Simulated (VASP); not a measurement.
**CaF2: single point with r2SCAN**

The system is CaF2.

```
CELL_PARAMETERS angstrom
0.01366 2.73783 2.73783
2.73783 0.01366 2.73783
2.73783 2.73783 0.01366
ATOMIC_POSITIONS crystal
Ca 0.00000 0.00000 0.00000
F 0.25000 0.25000 0.25000
F 0.75000 0.75000 0.75000
```

```
Program                : VASP 6.6.1
Task                   : single point
Functional             : r2SCAN
Potentials or basis    : VASP PAW PBE potentials, release 64 (Ca_sv, F)
Cutoff                 : 660 eV
k mesh                 : 6 × 6 × 6
Occupations            : gaussian, width 0.05 eV
Spin                   : no spin polarisation
Dipole correction      : no
Further INCAR settings : ALGO = Normal; EDIFF = 1e-06; NBANDS = 19
```

```yaml
Pressure: -0.7 GPa
Largest_force: 0.025 eV/Å
Band_gap_on_the_k_mesh: 7.95 eV (least direct gap 8.20 eV)
```

Forces in eV/Å, atoms in the order of the input:
```
Ca   0.000  0.000  0.000
F   -0.014 -0.014 -0.014
F    0.014  0.014  0.014
```

Stress tensor (GPa, compression positive):
```
-0.71 -0.22 -0.22
-0.22 -0.71 -0.22
-0.22 -0.22 -0.71
```

Levels at points of the mesh, in eV from the valence-band top:
| k point | band 10 | band 11 | band 12 | band 13 | band 14 | band 15 |
| --- | --- | --- | --- | --- | --- | --- |
| (0.00, 0.00, 0.00) | -0.26 | -0.26 | -0.25 | 7.95 | 10.01 | 10.01 |
| (0.50, 0.00, 0.00) | -1.24 | -0.84 | -0.83 | 10.19 | 10.22 | 10.67 |
| (0.50, 0.50, 0.00) | -0.37 | -0.34 | 0.00 | 8.76 | 10.44 | 10.93 |
| (0.50, 0.50, 0.50) | -1.25 | -0.83 | -0.83 | 10.20 | 10.20 | 10.66 |

Wall time 89 s on 1 thread of Intel Xeon 8259CL, on a shared host, peak memory 0.2 GiB.

Caveat: the PAW data sets were made with another functional, which shifts forces and pressure a little. A k mesh can miss the band edges.
